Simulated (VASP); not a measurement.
# TiC (Fm-3m) in VASP: single point with PBE

Aim: the single point of TiC with PBE.

Everything below comes from runs of VASP 6.6.1. Logs are shortened: lines on timing, memory, paths and dates and some standing lists are left out, and cuts for length are marked.

**1. The cell of the first run**

The structure is cubic, space group Fm-3m (No. 225). Conventional cell: a = 4.300 Å, b = 4.300 Å, c = 4.300 Å, α = 90.00°, β = 90.00°, γ = 90.00°. Within 2.8 Å of Ti (site symmetry m-3m) lie 6 C at 2.15 Å. C (site symmetry m-3m) has 6 Ti at 2.15 Å within 2.8 Å.

**2. Single point, PBE**

The input, POSCAR:

```
TiC
1.0
    0.0000000000      2.1500000000      2.1500000000
    2.1500000000      0.0000000000      2.1500000000
    2.1500000000      2.1500000000      0.0000000000
Ti C
1 1
Direct
    0.0000000000      0.0000000000      0.0000000000
    0.5000000000      0.5000000000      0.5000000000
```

The input, INCAR.step1:

```
SYSTEM = TiC
  PREC = Accurate
  ENCUT = 520
  EDIFF = 1E-6
  ISMEAR = 0
  SIGMA = 0.1
  LREAL = .FALSE.
  LASPH = .TRUE.
  NELM = 120
  ALGO = Normal
  ISIF = 2
  LWAVE = .FALSE.
  LCHARG = .TRUE.
  LMAXMIX = 4
  GGA = PE
  NBANDS = 15
  GGA_COMPAT = .FALSE.
  NEDOS = 2001
  LORBIT = 11
```

The input, KPOINTS.step1:

```
Automatic mesh
0
G
  16 16 16
  0 0 0
```

The input, INCAR.step2:

```
SYSTEM = TiC
  PREC = Accurate
  ENCUT = 520
  EDIFF = 1E-6
  ISMEAR = -5
  SIGMA = 0.1
  LREAL = .FALSE.
  LASPH = .TRUE.
  NELM = 120
  ALGO = Normal
  ISIF = 2
  LWAVE = .FALSE.
  LCHARG = .FALSE.
  LMAXMIX = 4
  GGA = PE
  LORBIT = 10
  NEDOS = 1001
  ICHARG = 11
  GGA_COMPAT = .FALSE.
```

The input, KPOINTS.step2:

```
Automatic mesh
0
G
  24 24 24
  0 0 0
```

Potentials or basis: VASP PAW PBE potentials, release 64 (Ti_sv, C).

Started as:

```bash
$ cat potpaw_PBE.64/Ti_sv/POTCAR potpaw_PBE.64/C/POTCAR > POTCAR
$ cp INCAR.step1 INCAR
$ cp KPOINTS.step1 KPOINTS
$ mpirun -np 1 vasp_std > vasp.out
$ cp INCAR.step2 INCAR
$ cp KPOINTS.step2 KPOINTS
$ mpirun -np 1 vasp_std > vasp.out
```

OUTCAR:

```text
SYSTEM = TiC
   PREC = Accurate
   ENCUT = 520
   EDIFF = 1E-6
   ISMEAR = -5
   LREAL = .FALSE.
   LASPH = .TRUE.
   NELM = 120
   ISIF = 2
   GGA = PE
   LORBIT = 10
   ICHARG = 11

 ion  position               nearest neighbor table
   1  0.000  0.000  0.000-   2 2.15   2 2.15   2 2.15   2 2.15   2 2.15   2 2.15
   2  0.500  0.500  0.500-   1 2.15   1 2.15   1 2.15   1 2.15   1 2.15   1 2.15

  LATTYP: Found a face centered cubic cell.
 ALAT       =     4.3000000000

  Lattice vectors:

 A1 = (   0.0000000000,   2.1500000000,   2.1500000000)
 A2 = (   2.1500000000,   0.0000000000,   2.1500000000)
 A3 = (   2.1500000000,   2.1500000000,   0.0000000000)

Analysis of symmetry for initial positions (statically):
=====================================================================
 Subroutine PRICEL returns:
 Original cell was already a primitive cell.

 Routine SETGRP: Setting up the symmetry group for a
 face centered cubic supercell.

 Subroutine GETGRP returns: Found 48 space group operations
 (whereof 48 operations were pure point group operations)
 out of a pool of 48 trial point group operations.

The static configuration has the point symmetry O_h .

Analysis of symmetry for dynamics (positions and initial velocities):
=====================================================================
 Subroutine PRICEL returns:
 Original cell was already a primitive cell.

 Routine SETGRP: Setting up the symmetry group for a
 face centered cubic supercell.

 Subroutine GETGRP returns: Found 48 space group operations
 (whereof 48 operations were pure point group operations)
 out of a pool of 48 trial point group operations.

The dynamic configuration has the point symmetry O_h .

 Subroutine INISYM returns: Found 48 space group operations
 (whereof 48 operations are pure point group operations),
 and found     1 'primitive' translations

----------------------------------------------------------------------------------------

                                     Primitive cell

  volume of cell :      19.8767

  direct lattice vectors                    reciprocal lattice vectors
     0.000000000  2.150000000  2.150000000    -0.232558140  0.232558140  0.232558140
     2.150000000  0.000000000  2.150000000     0.232558140 -0.232558140  0.232558140
     2.150000000  2.150000000  0.000000000     0.232558140  0.232558140 -0.232558140

  length of vectors
     3.040559159  3.040559159  3.040559159     0.402802513  0.402802513  0.402802513

  position of ions in fractional coordinates (direct lattice)
     0.000000000  0.000000000  0.000000000
     0.500000000  0.500000000  0.500000000

  ion indices of the primitive-cell ions
   primitive index   ion index
                 1           1
                 2           2

----------------------------------------------------------------------------------------

 KPOINTS: Automatic mesh

Automatic generation of k-mesh.
 Grid dimensions read from file:
 generate k-points for:   24   24   24

 Generating k-lattice:

  Cartesian coordinates                     Fractional coordinates (reciprocal lattice)
    -0.009689922  0.009689922  0.009689922     0.041666667  0.000000000  0.000000000
     0.009689922 -0.009689922  0.009689922     0.000000000  0.041666667  0.000000000
     0.009689922  0.009689922 -0.009689922     0.000000000  0.000000000  0.041666667

  Length of vectors
     0.016783438  0.016783438  0.016783438

  Shift w.r.t. Gamma in fractional coordinates (k-lattice)
     0.000000000  0.000000000  0.000000000

 TETIRR: Found   1864 inequivalent tetrahedra from    82944

 Subroutine IBZKPT returns following result:
 ===========================================

 Found    413 irreducible k-points:

 Following reciprocal coordinates:
            Coordinates               Weight
  0.000000  0.000000  0.000000      1.000000
  0.041667  0.000000  0.000000      8.000000
  0.083333  0.000000  0.000000      8.000000
  0.125000  0.000000  0.000000      8.000000
  0.166667  0.000000  0.000000      8.000000
  0.208333  0.000000  0.000000      8.000000
[... 16 lines left out ...]
  0.416667  0.041667  0.000000     24.000000
  0.458333  0.041667  0.000000     24.000000
 [... further k-points ...]
   k-points           NKPTS =    413   k-points in BZ     NKDIM =    413   number of bands    NBANDS=     12
   number of dos      NEDOS =   1001   number of ions     NIONS =      2
   total plane-waves  NPLWV =  13824
   dimension x,y,z NGX =    24 NGY =   24 NGZ =   24
   dimension x,y,z NGXF=    48 NGYF=   48 NGZF=   48
   ions per type =               1   1
   NGX,Y,Z   is equivalent  to a cutoff of  13.12, 13.12, 13.12 a.u.
   NGXF,Y,Z  is equivalent  to a cutoff of  26.24, 26.24, 26.24 a.u.
 SYSTEM =  TiC
   PREC   = accura    normal or accurate (medium, high low for compatibility)
   ISTART =      0    job   : 0-new  1-cont  2-samecut
   ICHARG =     11    charge: 1-file 2-atom 10-const
   ISPIN  =      1    spin polarized calculation?
   LNONCOLLINEAR =      F non collinear calculations
   LSORBIT =      F    spin-orbit coupling
   LASPH  =      T    aspherical Exc in radial PAW
   ENCUT  =  520.0 eV  38.22 Ry    6.18 a.u.   5.65  5.65  5.65*2*pi/ulx,y,z
   NELM   =    120;   NELMIN=  2; NELMDL=  0     # of ELM steps
   EDIFF  = 0.1E-05   stopping-criterion for ELM
   LREAL  =      F    real-space projection
   EDIFFG = 0.1E-04   stopping-criterion for IOM
   NSW    =      0    number of steps for IOM
   IBRION =     -1    ionic relax: 0-MD 1-quasi-New 2-CG
   NFREE  =      0    steps in history (QN), initial steepest desc. (CG)
   ISIF   =      2    stress and relaxation
   ISYM   =      2    0-nonsym 1-usesym 2-fastsym
   POTIM  = 0.5000    time-step for ionic-motion
   TEBEG  =    0.0;   TEEND  =   0.0 temperature during run
   PSTRESS=    0.0 pullay stress
   NELECT =      16.0000    total number of electrons
   NUPDOWN=      -1.0000    fix difference up-down
   EMIN   =  10.00;   EMAX   =-10.00  energy-range for DOS
   EFERMI =   0.00;   METHOD = LEGACY
   ISMEAR =    -5;   SIGMA  =   0.10  broadening in eV -4-tet -1-fermi 0-gaus
   EFERMI_NEDOS =   21; number of points for ismear=-14 and -15
   IALGO  =     38    algorithm
   IMIX   =      4    mixing-type and parameters
     AMIX     =   0.40;   BMIX     =  1.00
     AMIX_MAG =   1.60;   BMIX_MAG =  1.00
  volume/ion in A,a.u.               =       9.94        67.07
  Fermi-wavevector in a.u.,A,eV,Ry     =   1.522882  2.877830 31.554234  2.319171
  Thomas-Fermi vector in A             =   2.631401
   LORBIT       =     10    0 simple, 1 ext, 2 COOP (PROOUT), +10 PAW based schemes
   GGA     = PE    functional components
   LHFCALC =     F    Hartree Fock is set to
   AEXX    =    0.0000 exact exchange contribution
   IVDW    =     0    specifies the selected vdW correction
   LEPSILON=     F    determine dielectric tensor
   LRPA    =     F    only Hartree local field effects (RPA)
 non-spin polarized calculation
 Fermi weights with tetrahedron method with Bloechl corrections
  energy-cutoff  :      520.00
  volume of cell :       19.88
 maximum number of plane-waves:       548

 number of electron      16.0000003 magnetization

 Free energy of the ion-electron system (eV)
  ---------------------------------------------------
  ext. energy  EPLUGINS =         0.00000000
  ---------------------------------------------------
  free energy    TOTEN  =       -18.70011547 eV

  energy without entropy =      -18.70011547  energy(sigma->0) =      -18.70011547

 E-fermi :   9.6893     XC(G=0): -12.8115

 val. band max:        9.7075951019   @ k =   0.0833   0.0417   0.0000
 cond. band min:       9.6588910025   @ k =   0.4583   0.4167   0.0000
 fundamental gap:     -0.0487040994
 Fermi energy:         9.6893421228

 k-point     1 :       0.0000    0.0000    0.0000
  band No.  band energies     occupation
      1     -46.8539      2.00000
      2     -22.8661      2.00000
      3     -22.8661      2.00000
      4     -22.8661      2.00000
      5      -2.8281      2.00000
      6      10.3729      0.00000
      7      10.3729      0.00000
      8      10.3730      0.00000
      9      11.3765      0.00000
     10      11.3765      0.00000
     11      11.3765      0.00000
     12      11.4314      0.00000

 k-point     2 :       0.0417    0.0000    0.0000
  band No.  band energies     occupation
      1     -46.8525      2.00000
      2     -22.8757      2.00000
      3     -22.8670      2.00000
      4     -22.8670      2.00000
      5      -2.7876      2.00000
      6      10.1475     -0.03507
      7      10.3104      0.00000
      8      10.3104      0.00000
      9      10.8490      0.00000
     10      10.8490      0.00000
     11      11.5094      0.00000
     12      12.0808      0.00000

 k-point     3 :       0.0833    0.0000    0.0000
  band No.  band energies     occupation
      1     -46.8485      2.00000
      2     -22.9036      2.00000
      3     -22.8696      2.00000
      4     -22.8696      2.00000
      5      -2.6671      2.00000
      6       9.6478      1.38151
      7       9.9216      0.15714
      8       9.9216     -0.00493
      9      10.7003      0.00000
     10      10.7003      0.00000
     11      11.7455      0.00000
     12      12.7943      0.00000

 k-point     4 :       0.1250    0.0000    0.0000
  band No.  band energies     occupation
      1     -46.8422      2.00000
      2     -22.9477      2.00000
      3     -22.8737      2.00000
      4     -22.8737      2.00000
      5      -2.4700      2.00000
      6       9.0264      2.00000
      7       9.3759      2.04643
      8       9.3759      2.11693
      9      10.8023      0.00000
     10      10.8023      0.00000
     11      11.9691      0.00000
     12      13.5233      0.00000

 k-point     5 :       0.1667    0.0000    0.0000
  band No.  band energies     occupation
      1     -46.8339      2.00000
      2     -23.0048      2.00000
      3     -22.8791      2.00000
      4     -22.8791      2.00000
      5      -2.2020      2.00000
      6       8.3407      2.00000
      7       8.8469      2.00000
      8       8.8469      2.00000
      9      10.9845      0.00000
     10      10.9845      0.00000
     11      12.1711      0.00000
     12      14.2526      0.00000
[... 228 lines left out ...]
      1     -46.7960      2.00000
      2     -23.2518      2.00000
      3     -22.9110      2.00000
      4     -22.9020      2.00000
      5      -0.7401      2.00000
      6       5.7039      2.00000
      7       7.2658      2.00000
      8       7.4571      2.00000
      9      11.7572      0.00000
     10      12.1022      0.00000
     11      13.0335      0.00000
     12      16.3187      0.00000

 k-point    22 :       0.3750    0.0417    0.0000
  band No.  band energies     occupation
      1     -46.7872      2.00000
      2     -23.3090      2.00000
      3     -22.9156      2.00000
      4     -22.9088      2.00000
      5      -0.2846      2.00000
      6       5.0624      2.00000
      7       7.0215      2.00000
      8       7.1786      2.00000
      9      12.0402      0.00000
     10      12.3417      0.00000
     11      13.2885      0.00000
     12      16.8635      0.00000

 k-point    23 :       0.4167    0.0417    0.0000
  band No.  band energies     occupation
      1     -46.7801      2.00000
      2     -23.3544      2.00000
      3     -22.9188      2.00000
      4     -22.9149      2.00000
      5       0.1534      2.00000
      6       4.4889      2.00000
      7       6.8459      2.00000
      8       6.9647      2.00000
      9      12.2956      0.00000
     10      12.5322      0.00000
     11      13.5412      0.00000
     12      17.3293      0.00000

 k-point    24 :       0.4583    0.0417    0.0000
  band No.  band energies     occupation
      1     -46.7753      2.00000
      2     -23.3852      2.00000
      3     -22.9202      2.00000
      4     -22.9198      2.00000
      5       0.5199      2.00000
      6       4.0359      2.00000
      7       6.7394      2.00000
      8       6.8175      2.00000
      9      12.4984      0.00000
     10      12.6511      0.00000
     11      13.7523      0.00000
     12      17.7161      0.00000

 [... further k-points ...]
[... 5 lines left out ...]
  --------------------------------------------------------------------------------------
  -------------------------------------------------------------------------------------
  Total        0.7637911      0.7637911      0.7637911     -0.0000000     -0.0000000      0.0000000
  in kB       61.5658357     61.5658357     61.5658357     -0.0000000     -0.0000000      0.0000000
  external PRESSURE =      61.5658357 kB  Pullay stress =       0.0000000 kB

 VOLUME and BASIS-vectors are now :
 -----------------------------------------------------------------------------
  energy-cutoff  :      520.00
  volume of cell :       19.88
      direct lattice vectors                 reciprocal lattice vectors
     0.000000000  2.150000000  2.150000000    -0.232558140  0.232558140  0.232558140
     2.150000000  0.000000000  2.150000000     0.232558140 -0.232558140  0.232558140
     2.150000000  2.150000000  0.000000000     0.232558140  0.232558140 -0.232558140

 POSITION                                       TOTAL-FORCE (eV/Angst)
 -----------------------------------------------------------------------------------
      0.00000      0.00000      0.00000         0.000000      0.000000     -0.000000
      2.15000      2.15000      2.15000        -0.000000     -0.000000      0.000000
 -----------------------------------------------------------------------------------
    total drift:                                0.000000     -0.000000     -0.000000

  FREE ENERGIE OF THE ION-ELECTRON SYSTEM (eV)
  ---------------------------------------------------
  free  energy   TOTEN  =       -18.7001154693 eV

  energy  without entropy=      -18.7001154693  energy(sigma->0) =      -18.70011547

 total charge

# of ion       s       p       d       tot
------------------------------------------
    1        2.204   6.258   1.978  10.439
    2        0.899   1.517   0.000   2.417
--------------------------------------------------
tot          3.103   7.775   1.978  12.856
```

Wall time 60 s (1 thread of Intel Xeon 8481C, shared host); peak memory 0.23 GiB.

Results:

| Property | Result |
| --- | --- |
| Valence electrons inside the program's atomic spheres | Ti 10.44; C 2.42 |
